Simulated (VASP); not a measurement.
Input of a VASP 6.6.1 run:

Contents of INCAR:

```
SYSTEM = MoS2
ALGO     = Normal         ! electronic algorithm
DIPOL    = 0.5 0.5 0.294
EDIFF    = 1E-7           ! SCF threshold, eV
ENCUT    = 520            ! plane-wave cutoff, eV
GGA      = PE             ! functional
IDIPOL   = 3            
ISIF     = 2              ! what is computed and relaxed
ISMEAR   = -1             ! smearing method
LASPH    = .TRUE.         ! aspherical terms in the spheres
LCHARG   = .FALSE.        ! write CHGCAR
LDIPOL   = .TRUE.       
LREAL    = .FALSE.        ! projectors in reciprocal space
LWAVE    = .FALSE.        ! write WAVECAR
NBANDS   = 20             ! bands
NELM     = 60             ! most SCF steps
PREC     = Accurate       ! precision mode
SIGMA    = 0.02           ! smearing width, eV
```

KPOINTS

```
k-points
0
G
  12 12 1
  0 0 0
```

POSCAR

```
MoS2
1.0
    3.1838719043      0.0000000000      0.0000000000
   -1.5919359521      2.7573139516      0.0000000000
    0.0000000000      0.0000000000     30.5725179208
Mo S
1 2
Direct
    0.3333333333      0.6666666667      0.2943820337
    0.6666666667      0.3333333333      0.3451609394
    0.6666666667      0.3333333333      0.2436031280
```

Potentials or basis: VASP PAW PBE potentials, release 64 (Mo_sv, S).

Launch:

```sh
$ cat potpaw_PBE.64/Mo_sv/POTCAR potpaw_PBE.64/S/POTCAR > POTCAR
$ mpirun -np 1 vasp_std > vasp.out
```

What does it give for the band gap on the k mesh?

1.61 eV (least direct gap 1.66 eV).

Estimate the largest force.

0.186 eV/Å.

Forces on the atoms (eV/Å):
```
Mo   0.000  0.000  0.000
S    0.000  0.000  0.186
S    0.000  0.000 -0.186
```

Run time: the PBE single point behind this (3 atoms in its input) took 2.7 min of wall time on one MPI rank of AMD EPYC 7R43 (Zen 3). The host was shared with other jobs.
